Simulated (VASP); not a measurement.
Input of a VASP 6.6.1 run:

The input INCAR:

```
SYSTEM = Si8O15
ALGO     = Normal         ! electronic algorithm
EDIFF    = 1E-6           ! SCF threshold, eV
EDIFFG   = -0.03          ! ionic threshold
ENCUT    = 520            ! plane-wave cutoff, eV
GGA      = PE             ! functional
IBRION   = 2              ! ionic algorithm
ISIF     = 2              ! what is computed and relaxed
ISMEAR   = 0              ! smearing method
IVDW     = 12             ! dispersion correction
LASPH    = .True.         ! aspherical terms in the spheres
LCHARG   = .False.        ! write CHGCAR
LREAL    = Auto         
LWAVE    = .False.        ! write WAVECAR
NELM     = 100            ! most SCF steps
NSW      = 80             ! ionic steps
PREC     = Accurate       ! precision mode
SIGMA    = 0.02           ! smearing width, eV
```

File KPOINTS:

```
k-points
0
Gamma
  2 2 2
  0 0 0
```

File POSCAR:

```
Si8O15
1.0
    0.0000000000      5.0462000000      4.4946000000
    4.0970000000      0.0000000000      4.4946000000
    4.0970000000      5.0462000000      0.0000000000
Si O
8 15
Direct
    0.1954355000      0.0591795000      0.9519588000
    0.3034952000      0.4532954000      0.0454858000
    0.8086874000      0.9507494000      0.0350128000
    0.2072480000      0.0462075000      0.4486630000
    0.7092023000      0.5438377000      0.4518416000
    0.7899971000      0.9473965000      0.5625505000
    0.3002673000      0.4483112000      0.5501667000
    0.7004329000      0.5555545000      0.9443094000
    0.4115890000      0.5155895000      0.2151895000
    0.2671433000      0.1562726000      0.6097633000
    0.3525519000      0.7151618000      0.5275108000
    0.4743068000      0.1110353000      0.1479480000
    0.1023834000      0.9799813000      0.2743600000
    0.2268992000      0.3491449000      0.8930404000
    0.1308020000      0.7790941000      0.9857609000
    0.9023638000      0.0159533000      0.7269687000
    0.7630018000      0.6585483000      0.1117162000
    0.8683912000      0.2087683000      0.0095991000
    0.9749280000      0.6172693000      0.6491421000
    0.5946339000      0.4814390000      0.7812968000
    0.7331118000      0.8447721000      0.3907676000
    0.6425329000      0.2899756000      0.4755526000
    0.5236718000      0.8915531000      0.8444652000
```

Potentials or basis: VASP PAW PBE potentials, release 64 (Si, O).

The run is started by

```sh
$ cat potpaw_PBE.64/Si/POTCAR potpaw_PBE.64/O/POTCAR > POTCAR
$ mpirun -np 1 vasp_std > vasp.out
```

What does it give for the band gap on the k mesh?

3.13 eV.

Estimate the dispersion energy per atom.

-0.239 eV.

Predict the energy gained by relaxing.

46.0 meV/atom.

Stress tensor (GPa, compression positive):
```
-2.17  0.07  0.66
 0.07 -0.66 -0.96
 0.66 -0.96 -1.88
```

Caveat: the k points lie up to 0.61 Å⁻¹ apart.

Timing: the PBE+D3(BJ) relaxation behind this (23 atoms in its input) took 37 min (wall time) on one MPI rank of Intel Xeon Platinum 8559C (Emerald Rapids). The host was shared with other jobs, which can slow a run.
